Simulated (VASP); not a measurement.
# TePt: single point with LDA

The system is TePt.

```
Te Pt
1.0
     4.14157    0.00000    0.00000
    -2.07079    3.58671    0.00000
     0.00000    0.00000    5.42970
Te Pt
2 2
Direct
  0.33333 0.66667 0.25000
  0.66667 0.33333 0.75000
  0.00000 0.00000 0.00000
  0.00000 0.00000 0.50000
```

```yaml
Program: VASP 6.6.1
Task: single point
Functional: LDA
Potentials_or_basis: VASP PAW LDA potentials, release 64 (Te, Pt)
Cutoff: 520 eV
k_mesh: 12 × 12 × 8
Occupations: gaussian, width 0.15 eV
Spin: collinear spin
Starting_moments: "[0.0, 0.0, 0.188, 0.188] μB"
Fixed_moment: 0.375 μB
```

```yaml
Pressure: 7.0 GPa
Net_moment: 0.38 μB per cell
Site_moments: Te +0.06; Pt +0.10 μB
Valence_electrons_inside_the_program's_atomic_spheres: Te 3.36; Pt 9.49
```

Stress tensor (GPa, compression positive):
```
6.82 0.00 0.00
0.00 6.82 0.00
0.00 0.00 7.33
```

Wall time 3.8 min on 1 thread of Intel(R) Xeon(R) Processor (Emerald Rapids) (shared host), peak memory 0.41 GiB.

Caveat: the cell stands under pressure; the total moment is fixed, so each spin has its own Fermi level and the state may be an excited one.
